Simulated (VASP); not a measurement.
# Zn (I4/mmm) in VASP: a series of runs

The runs below take Zn through single point, relaxation of cell and atoms, with PBE.

Program: VASP 6.6.1. These are calculated values, not measurements. Logs are shortened: lines on timing, memory, paths and dates and some standing lists are left out, and cuts for length are marked.

### Step 1. The cell of the first run

Symmetry: I4/mmm, No. 139, tetragonal system. Conventional cell: a = 3.452 Å, b = 3.452 Å, c = 2.605 Å, α = 90.00°, β = 90.00°, γ = 90.00°. Zn (site symmetry 4/mmm) has 14 Zn at 2.60 to 3.45 Å within 3.5 Å.

### Step 2. Single point, PBE

The input, INCAR:

```
PREC = Accurate
ENCUT = 520
EDIFF = 1E-6
ISMEAR = 0
SIGMA = 0.1
LREAL = F
LASPH = T
NELM = 80
ALGO = Fast
ISIF = 2
LWAVE = F
LCHARG = F
GGA = PE
NBANDS = 12
```

The input, KPOINTS:

```
Automatic mesh
0
Gamma
  20 20 20
```

The input, POSCAR:

```
Zn
1.0
   -1.7260563545      1.7260563545      1.3023393644
    1.7260563545     -1.7260563545      1.3023393644
    1.7260563545      1.7260563545     -1.3023393644
Zn
1
Direct
    0.0000000000      0.0000000000      0.0000000000
```

Potentials or basis: VASP PAW PBE potentials, release 64 (Zn).

On the command line:

```
$ cat potpaw_PBE.64/Zn/POTCAR > POTCAR
$ mpirun -np 1 vasp_std > vasp.out
```

OUTCAR:

```text
PREC = Accurate
   ENCUT = 520
   EDIFF = 1E-6
   ISMEAR = 0
   LREAL = F
   LASPH = T
   NELM = 80
   ISIF = 2
   GGA = PE

 ion  position               nearest neighbor table
   1  0.000  0.000  0.000-

  LATTYP: Found a body centered tetragonal cell.
 ALAT       =     3.4521127090
 C/A-ratio  =     0.7545172908

  Lattice vectors:

 A1 = (  -1.7260563545,   1.7260563545,   1.3023393644)
 A2 = (   1.7260563545,  -1.7260563545,   1.3023393644)
 A3 = (   1.7260563545,   1.7260563545,  -1.3023393644)

Analysis of symmetry for initial positions (statically):
=====================================================================
 Subroutine PRICEL returns:
 Original cell was already a primitive cell.

 Routine SETGRP: Setting up the symmetry group for a
 body centered tetragonal supercell.

 Subroutine GETGRP returns: Found 16 space group operations
 (whereof 16 operations were pure point group operations)
 out of a pool of 16 trial point group operations.

The static configuration has the point symmetry D_4h.

Analysis of symmetry for dynamics (positions and initial velocities):
=====================================================================
 Subroutine PRICEL returns:
 Original cell was already a primitive cell.

 Routine SETGRP: Setting up the symmetry group for a
 body centered tetragonal supercell.

 Subroutine GETGRP returns: Found 16 space group operations
 (whereof 16 operations were pure point group operations)
 out of a pool of 16 trial point group operations.

The dynamic configuration has the point symmetry D_4h.

 Subroutine INISYM returns: Found 16 space group operations
 (whereof 16 operations are pure point group operations),
 and found     1 'primitive' translations

----------------------------------------------------------------------------------------

                                     Primitive cell

  volume of cell :      15.5201

  direct lattice vectors                    reciprocal lattice vectors
    -1.726056355  1.726056355  1.302339364     0.000000000  0.289677680  0.383924508
     1.726056355 -1.726056355  1.302339364     0.289677680  0.000000000  0.383924508
     1.726056355  1.726056355 -1.302339364     0.289677680  0.289677680  0.000000000

  length of vectors
     2.766700001  2.766700001  2.766700001     0.480948216  0.480948216  0.409666104

  position of ions in fractional coordinates (direct lattice)
     0.000000000  0.000000000  0.000000000

  ion indices of the primitive-cell ions
   primitive index   ion index
                 1           1

----------------------------------------------------------------------------------------

 KPOINTS: Automatic mesh

Automatic generation of k-mesh.
 Grid dimensions read from file:
 generate k-points for:   20   20   20

 Generating k-lattice:

  Cartesian coordinates                     Fractional coordinates (reciprocal lattice)
     0.000000000  0.014483884  0.019196225     0.050000000  0.000000000  0.000000000
     0.014483884  0.000000000  0.019196225     0.000000000  0.050000000  0.000000000
     0.014483884  0.014483884  0.000000000     0.000000000  0.000000000  0.050000000

  Length of vectors
     0.024047411  0.024047411  0.020483305

  Shift w.r.t. Gamma in fractional coordinates (k-lattice)
     0.000000000  0.000000000  0.000000000

 Subroutine IBZKPT returns following result:
 ===========================================

 Found    641 irreducible k-points:

 Following reciprocal coordinates:
            Coordinates               Weight
  0.000000  0.000000  0.000000      1.000000
  0.050000 -0.000000  0.000000      8.000000
  0.100000 -0.000000  0.000000      8.000000
  0.150000  0.000000  0.000000      8.000000
  0.200000 -0.000000  0.000000      8.000000
  0.250000  0.000000  0.000000      8.000000
[... 16 lines left out ...]
 -0.400000  0.050000 -0.000000     16.000000
 -0.350000  0.050000  0.000000     16.000000
 [... further k-points ...]
   k-points           NKPTS =    641   k-points in BZ     NKDIM =    641   number of bands    NBANDS=     12
   number of dos      NEDOS =    301   number of ions     NIONS =      1
   total plane-waves  NPLWV =  13824
   dimension x,y,z NGX =    24 NGY =   24 NGZ =   24
   dimension x,y,z NGXF=    48 NGYF=   48 NGZF=   48
   ions per type =               1
   NGX,Y,Z   is equivalent  to a cutoff of  14.42, 14.42, 14.42 a.u.
   NGXF,Y,Z  is equivalent  to a cutoff of  28.84, 28.84, 28.84 a.u.
 SYSTEM =  unknown system
   PREC   = accura    normal or accurate (medium, high low for compatibility)
   ISTART =      0    job   : 0-new  1-cont  2-samecut
   ICHARG =      2    charge: 1-file 2-atom 10-const
   ISPIN  =      1    spin polarized calculation?
   LNONCOLLINEAR =      F non collinear calculations
   LSORBIT =      F    spin-orbit coupling
   LASPH  =      T    aspherical Exc in radial PAW
   ENCUT  =  520.0 eV  38.22 Ry    6.18 a.u.   5.14  5.14  5.14*2*pi/ulx,y,z
   NELM   =     80;   NELMIN=  2; NELMDL= -5     # of ELM steps
   EDIFF  = 0.1E-05   stopping-criterion for ELM
   LREAL  =      F    real-space projection
   EDIFFG = 0.1E-04   stopping-criterion for IOM
   NSW    =      0    number of steps for IOM
   IBRION =     -1    ionic relax: 0-MD 1-quasi-New 2-CG
   NFREE  =      0    steps in history (QN), initial steepest desc. (CG)
   ISIF   =      2    stress and relaxation
   ISYM   =      2    0-nonsym 1-usesym 2-fastsym
   POTIM  = 0.5000    time-step for ionic-motion
   TEBEG  =    0.0;   TEEND  =   0.0 temperature during run
   PSTRESS=    0.0 pullay stress
   NELECT =      12.0000    total number of electrons
   NUPDOWN=      -1.0000    fix difference up-down
   EMIN   =  10.00;   EMAX   =-10.00  energy-range for DOS
   EFERMI =   0.00;   METHOD = LEGACY
   ISMEAR =     0;   SIGMA  =   0.10  broadening in eV -4-tet -1-fermi 0-gaus
   EFERMI_NEDOS =   21; number of points for ismear=-14 and -15
   IALGO  =     68    algorithm
   IMIX   =      4    mixing-type and parameters
     AMIX     =   0.40;   BMIX     =  1.00
     AMIX_MAG =   1.60;   BMIX_MAG =  1.00
  volume/ion in A,a.u.               =      15.52       104.73
  Fermi-wavevector in a.u.,A,eV,Ry     =   1.502579  2.839462 30.718453  2.257743
  Thomas-Fermi vector in A             =   2.613801
   LORBIT       =      0    0 simple, 1 ext, 2 COOP (PROOUT), +10 PAW based schemes
   GGA     = PE    functional components
   LHFCALC =     F    Hartree Fock is set to
   AEXX    =    0.0000 exact exchange contribution
   IVDW    =     0    specifies the selected vdW correction
   LEPSILON=     F    determine dielectric tensor
   LRPA    =     F    only Hartree local field effects (RPA)
 non-spin polarized calculation
 RMM-DIIS sequential band-by-band and
 Gauss-broadening in eV      SIGMA  =   0.10
  energy-cutoff  :      520.00
  volume of cell :       15.52
 maximum number of plane-waves:       435
 NGX is ok and might be reduce to    24
   NGX = 11   NGY = 11   NGZ = 11

 number of electron      11.9999995 magnetization

 Free energy of the ion-electron system (eV)
  ---------------------------------------------------
  ext. energy  EPLUGINS =         0.00000000
  ---------------------------------------------------
  free energy    TOTEN  =        -1.09137275 eV

  energy without entropy =       -1.09031272  energy(sigma->0) =       -1.09084274

 E-fermi :   2.8421     XC(G=0): -11.4363

 val. band max:        2.8310101021   @ k =  -0.3000  -0.4000   0.1500
 cond. band min:       2.8561747426   @ k =  -0.4000   0.4000   0.0000
 fundamental gap:      0.0251646404
 Fermi energy:         2.8420642682

 k-point     1 :       0.0000    0.0000    0.0000
  band No.  band energies     occupation
      1      -7.2742      2.00000
      2      -5.0183      2.00000
      3      -4.7334      2.00000
      4      -4.4343      2.00000
      5      -4.4343      2.00000
      6      -4.1401      2.00000
      7      17.4400      0.00000
      8      17.4400      0.00000
      9      20.3002      0.00000
     10      21.9800      0.00000
     11      26.2535      0.00000
     12      27.0137      0.00000

 k-point     2 :       0.0500   -0.0000    0.0000
  band No.  band energies     occupation
      1      -7.1831      2.00000
      2      -5.0072      2.00000
      3      -4.7194      2.00000
      4      -4.4417      2.00000
      5      -4.4408      2.00000
      6      -4.1468      2.00000
      7      17.0515      0.00000
      8      17.2314      0.00000
      9      20.8407      0.00000
     10      22.1322      0.00000
     11      25.1427      0.00000
     12      25.8802      0.00000

 k-point     3 :       0.1000   -0.0000    0.0000
  band No.  band energies     occupation
      1      -6.9124      2.00000
      2      -4.9784      2.00000
      3      -4.6831      2.00000
      4      -4.4567      2.00000
      5      -4.4555      2.00000
      6      -4.1650      2.00000
      7      16.3028      0.00000
      8      16.7367      0.00000
      9      21.4233      0.00000
     10      22.0401      0.00000
     11      23.5590      0.00000
     12      24.1879      0.00000
[... 286 lines left out ...]
 k-point    23 :      -0.4000    0.0500   -0.0000
  band No.  band energies     occupation
      1      -5.2575      2.00000
      2      -5.0845      2.00000
      3      -4.3139      2.00000
      4      -4.1441      2.00000
      5      -4.0839      2.00000
      6      -1.9192      2.00000
      7       7.9290      0.00000
      8      12.1414      0.00000
      9      14.1880      0.00000
     10      17.9492      0.00000
     11      20.1264      0.00000
     12      27.2726      0.00000

 k-point    24 :      -0.3500    0.0500    0.0000
  band No.  band energies     occupation
      1      -5.2246      2.00000
      2      -5.0302      2.00000
      3      -4.2977      2.00000
      4      -4.2429      2.00000
      5      -4.2034      2.00000
      6      -3.0906      2.00000
      7      10.2214      0.00000
      8      12.3094      0.00000
      9      14.5818      0.00000
     10      18.6201      0.00000
     11      20.9594      0.00000
     12      27.4829      0.00000

 [... further k-points ...]

------------------------ aborting loop because EDIFF is reached ----------------------------------------

  FORCE on cell =-STRESS in cart. coord.  units (eV):
  Direction    XX          YY          ZZ          XY          YZ          ZX
  --------------------------------------------------------------------------------------
  -------------------------------------------------------------------------------------
  Total        0.0209057      0.0209057      0.0374201      0.0000000     -0.0000000      0.0000000
  in kB        2.1581432      2.1581432      3.8629709      0.0000000     -0.0000000      0.0000000
  external PRESSURE =       2.7264191 kB  Pullay stress =       0.0000000 kB

 VOLUME and BASIS-vectors are now :
 -----------------------------------------------------------------------------
  energy-cutoff  :      520.00
  volume of cell :       15.52
      direct lattice vectors                 reciprocal lattice vectors
    -1.726056355  1.726056355  1.302339364     0.000000000  0.289677680  0.383924508
     1.726056355 -1.726056355  1.302339364     0.289677680  0.000000000  0.383924508
     1.726056355  1.726056355 -1.302339364     0.289677680  0.289677680  0.000000000

 POSITION                                       TOTAL-FORCE (eV/Angst)
 -----------------------------------------------------------------------------------
      0.00000      0.00000      0.00000        -0.000000      0.000000      0.000000
 -----------------------------------------------------------------------------------
    total drift:                                0.000000      0.000000     -0.000000

  FREE ENERGIE OF THE ION-ELECTRON SYSTEM (eV)
  ---------------------------------------------------
  free  energy   TOTEN  =        -1.0913727514 eV

  energy  without entropy=       -1.0903127193  energy(sigma->0) =       -1.09084274
```

Wall time 79 s (1 thread of Intel Xeon Platinum 8259CL at 2.50GHz (Skylake/Cascade Lake), shared host); peak memory 0.23 GiB.

What came out:

```
Free energy            : -1.0914 eV
Pressure               : 0.3 GPa
Band gap on the k mesh : zero (bands 6 and 7 overlap by 5.64 eV)
```

### Step 3. Relaxation of cell and atoms, PBE

This run uses another cell than the first one, of 15.44 Å³/atom.

The input, INCAR:

```
ALGO = Fast ; EDIFF = 1E-7
EDIFFG = -0.01 ; ENCUT = 600
GGA = PE ; IBRION = 2
ISIF = 3 ; ISMEAR = 0
LASPH = T ; LCHARG = F
LREAL = F ; LWAVE = F
NELM = 60 ; NSW = 80
PREC = Accurate ; SIGMA = 0.1
```

The input, KPOINTS:

```
k-points
0
Gamma
  20 20 20
```

The input, POSCAR:

```
Zn
1.0
   -1.7141539032      1.7141539032      1.3139927578
    1.7141539032     -1.7141539032      1.3139927578
    1.7141539032      1.7141539032     -1.3139927578
Zn
1
Direct
    0.0000000000      0.0000000000      0.0000000000
```

Potentials or basis: VASP PAW PBE potentials, release 64 (Zn).

On the command line:

```
$ cat potpaw_PBE.64/Zn/POTCAR > POTCAR
$ mpirun -np 1 vasp_std > vasp.out
```

OUTCAR:

```text
EDIFF = 1E-7
   EDIFFG = -0.01
   ENCUT = 600
   GGA = PE
   IBRION = 2
   ISIF = 3
   ISMEAR = 0
   LASPH = T
   LREAL = F
   NELM = 60
   NSW = 80
   PREC = Accurate

 ion  position               nearest neighbor table
   1  0.000  0.000  0.000-

  LATTYP: Found a body centered tetragonal cell.
 ALAT       =     3.4283078064
 C/A-ratio  =     0.7665547156

  Lattice vectors:

 A1 = (  -1.7141539032,   1.7141539032,   1.3139927578)
 A2 = (   1.7141539032,  -1.7141539032,   1.3139927578)
 A3 = (   1.7141539032,   1.7141539032,  -1.3139927578)

Analysis of symmetry for initial positions (statically):
=====================================================================
 Subroutine PRICEL returns:
 Original cell was already a primitive cell.

 Routine SETGRP: Setting up the symmetry group for a
 body centered tetragonal supercell.

 Subroutine GETGRP returns: Found 16 space group operations
 (whereof 16 operations were pure point group operations)
 out of a pool of 16 trial point group operations.

The static configuration has the point symmetry D_4h.

Analysis of symmetry for dynamics (positions and initial velocities):
=====================================================================
 Subroutine PRICEL returns:
 Original cell was already a primitive cell.

 Routine SETGRP: Setting up the symmetry group for a
 body centered tetragonal supercell.
[... 330 lines left out ...]

 number of electron      11.9999994 magnetization

 Free energy of the ion-electron system (eV)
  ---------------------------------------------------
  ext. energy  EPLUGINS =         0.00000000
  ---------------------------------------------------
  free energy    TOTEN  =        -1.09113496 eV

  energy without entropy =       -1.09007028  energy(sigma->0) =       -1.09060262

 E-fermi :   2.8213     XC(G=0): -11.4197

 val. band max:        2.8090583632   @ k =  -0.3000  -0.4000   0.1500
 cond. band min:       2.8341946229   @ k =  -0.4000   0.4000   0.0000
 fundamental gap:      0.0251362597
 Fermi energy:         2.8212503290

 k-point     1 :       0.0000    0.0000    0.0000
  band No.  band energies     occupation
      1      -7.2715      2.00000
      2      -5.0313      2.00000
      3      -4.7475      2.00000
      4      -4.4513      2.00000
      5      -4.4513      2.00000
      6      -4.1586      2.00000
      7      17.3909      0.00000
      8      17.3909      0.00000
      9      20.2476      0.00000
     10      21.9225      0.00000
[... 287 lines left out ...]
 k-point    24 :      -0.3500    0.0500    0.0000
  band No.  band energies     occupation
      1      -5.2344      2.00000
      2      -5.0431      2.00000
      3      -4.3151      2.00000
      4      -4.2604      2.00000
      5      -4.2211      2.00000
      6      -3.1015      2.00000
      7      10.1785      0.00000
      8      12.2690      0.00000
      9      14.5367      0.00000
     10      18.5662      0.00000

 [... further k-points ...]

------------------------ aborting loop because EDIFF is reached ----------------------------------------

  FORCE on cell =-STRESS in cart. coord.  units (eV):
  Direction    XX          YY          ZZ          XY          YZ          ZX
  --------------------------------------------------------------------------------------
  -------------------------------------------------------------------------------------
  Total        0.0069805      0.0069805      0.0070059      0.0000000     -0.0000000      0.0000000
  in kB        0.7183163      0.7183163      0.7209276      0.0000000     -0.0000000      0.0000000
  external PRESSURE =       0.7191867 kB  Pullay stress =       0.0000000 kB
[... 16 lines left out ...]
  FREE ENERGIE OF THE ION-ELECTRON SYSTEM (eV)
  ---------------------------------------------------
  free  energy   TOTEN  =        -1.0911349638 eV

  energy  without entropy=       -1.0900702849  energy(sigma->0) =       -1.09060262

 reached required accuracy - stopping structural energy minimisation
```

OSZICAR:

```text
N       E                     dE             d eps       ncg     rms          rms(c)
DAV:   1     0.374990139278E+02    0.37499E+02   -0.74805E+03 12900   0.206E+03
DAV:   2    -0.464720170283E+00   -0.37964E+02   -0.36400E+02 12962   0.217E+02
[... 97 lines left out ...]
  12 F= -.10911344E+01 E0= -.10906040E+01  d E =-.112156E-04
       N       E                     dE             d eps       ncg     rms          rms(c)
DAV:   1    -0.109114743323E+01   -0.13094E-04   -0.24859E-04 14354   0.192E-01    0.237E-02
RMM:   2    -0.109113878323E+01    0.86500E-05   -0.70579E-06 12820   0.402E-02    0.133E-02
RMM:   3    -0.109113526177E+01    0.35215E-05   -0.18794E-06 12812   0.180E-02    0.446E-03
RMM:   4    -0.109113496360E+01    0.29817E-06   -0.58217E-07 12604   0.969E-03    0.823E-04
RMM:   5    -0.109113496383E+01   -0.23329E-09   -0.80103E-08  7674   0.471E-03
  13 F= -.10911350E+01 E0= -.10906026E+01  d E =-.117942E-04
```

CONTCAR:

```text
Zn
   1.00000000000000
    -1.7277528332048777    1.7277528332048777    1.3039454548212117
     1.7277528332048777   -1.7277528332048777    1.3039454548212117
     1.7277528332048777    1.7277528332048777   -1.3039454548212117
  Zn
     1
Direct
     0.0000000000000000    0.0000000000000000    0.0000000000000000

  0.00000000E+00  0.00000000E+00  0.00000000E+00
```

Wall time 8.9 min (1 thread of Intel Xeon Platinum 8259CL at 2.50GHz (Skylake/Cascade Lake), shared host); peak memory 0.27 GiB.

Results:

* Free energy: -1.0911 eV
* Relaxed volume: 15.57 Å³/atom
* Relaxed cell: a = 2.770 Å, b = 2.770 Å, c = 2.770 Å, α = 102.81°, β = 102.81°, γ = 123.83°
* Space group after relaxing (to 0.1 Å): I4/mmm (No. 139)
* Energy gained by relaxing: 1.1 meV/atom
* Ionic steps: 13
* Pressure after relaxing: 0.1 GPa
* Band gap on the k mesh: zero (bands 6 and 7 overlap by 5.64 eV)

Step by step:
```tsv
step	energy change (eV)	largest force (eV/Å)	pressure (GPa)	volume (Å³)
1	0.0000	0.0000	0.06	15.44
2	-0.0008	0.0000	0.38	15.46
3	-0.0009	0.0000	0.40	15.46
4	-0.0009	0.0000	0.56	15.46
5	-0.0010	0.0000	0.01	15.61
6	-0.0010	0.0000	0.09	15.55
7	-0.0010	0.0000	0.07	15.57
8	-0.0010	0.0000	0.04	15.58
9	-0.0010	0.0000	-0.02	15.58
10	-0.0011	0.0000	-0.18	15.57
11	-0.0010	0.0000	-0.01	15.56
12	-0.0011	0.0000	0.20	15.57
13	-0.0011	0.0000	0.07	15.57
```

Final structure:
```xyz
1
Lattice="-1.7278 1.7278 1.3039 1.7278 -1.7278 1.3039 1.7278 1.7278 -1.3039" Properties=species:S:1:pos:R:3 pbc="T T T"
Zn    0.0000    0.0000    0.0000
```
